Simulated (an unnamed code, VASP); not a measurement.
Two plane-wave programs on W3Br

```
CELL_PARAMETERS angstrom
3.28400 0.00000 0.00000
0.00000 3.15382 0.00000
-1.08792 0.00000 15.93695
ATOMIC_POSITIONS crystal
W 0.82997 0.25000 0.24180
W 0.29933 0.75000 0.14928
W 0.17003 0.75000 0.75820
W 0.23428 0.75000 0.95257
W 0.76572 0.25000 0.04743
W 0.70067 0.25000 0.85072
Br 0.87212 0.75000 0.36975
Br 0.12788 0.25000 0.63025
```

Change from the starting cell: the structure that the rattled cell fell into.

Alike in both runs: task relaxation of cell and atoms; functional PBE; k mesh 10 × 10 × 2; occupations gaussian, width 0.1 eV; no spin polarisation.

|  | VASP | unnamed code |
| --- | --- | --- |
| version | VASP 6.6.1 | unnamed code |
| potentials or method | VASP PAW PBE potentials, release 64 (W_sv, Br) | scalar-relativistic, plane waves, PAW |
| plane-wave cutoff (eV) | 500 | 420 |
| valence electrons in the cell | 98 | 98 |

|  | VASP | unnamed code | unnamed code less VASP |
| --- | --- | --- | --- |
| gap on the k mesh at the Fermi level, each at its own relaxed structure (eV) | none | none | - |
| relaxed volume (Å³/atom) | 20.63 | 20.63 | +0.001 |
| relaxed length of the cell vector where the two differ most in proportion (Å) | 16.033 | 16.052 | +0.0198 |

A gap of «none» marks a metal or a gap that the smearing closes.

Neither program's run includes spin-orbit coupling.

Cost of the runs:

- unnamed code: 7.8 min of wall time on 1 thread of an Intel Xeon at 2.5 GHz (Skylake/Cascade Lake), started by `dft run input.yaml --threads 1 --pin off --max-ram 2560MiB --backend cpu --events-out ev --progress --plain --runs-dir out`.

Each run was timed once on a host shared with other jobs, which can slow it. The unnamed code's time covers its whole relaxation, of 6 steps. The unnamed code was a development build.
